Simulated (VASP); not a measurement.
A run of VASP 6.6.1:

INCAR

```
ALGO = Normal ; DIPOL = 0.5 0.5 0.500
EDIFF = 1E-6 ; ENCUT = 400
GGA = CA ; GGA_COMPAT = F
IDIPOL = 3 ; ISIF = 2
ISMEAR = 0 ; LASPH = T
LCHARG = T ; LDIPOL = T
LELF = T ; LREAL = F
LVACPOTAV = T ; LVHAR = T
LWAVE = F ; NBANDS = 18
NELM = 120 ; NELMDL = -8
PREC = Accurate ; SIGMA = 0.03
```

The input KPOINTS:

```
k-points
0
Gamma
  12 12 1
```

POSCAR

```
PtSe2
1.0
    3.7300000000      0.0000000000      0.0000000000
   -1.8650000000      3.2302747561      0.0000000000
    0.0000000000      0.0000000000     16.6200000000
Se Pt
2 1
Direct
    0.3333330000      0.6666670000      0.4211793020
    0.6666670000      0.3333330000      0.5788206980
    0.0000000000      0.0000000000      0.5000000000
```

Potentials or basis: VASP PAW LDA potentials, release 64 (Se, Pt).

Launch:

```sh
$ cat potpaw_LDA.64/Se/POTCAR potpaw_LDA.64/Pt/POTCAR > POTCAR
$ mpirun -np 1 vasp_std > vasp.out
```

Hardware: 1 thread of Intel(R) Xeon(R) Processor (Emerald Rapids), on a shared host.

**Question.** How long does it take, and how much memory?

**Answer.** It took 69 s on 1 thread of Intel(R) Xeon(R) Processor (Emerald Rapids), with other jobs on the host, peak memory 0.21 GiB. Counts: scf iterations 24, k points 19.
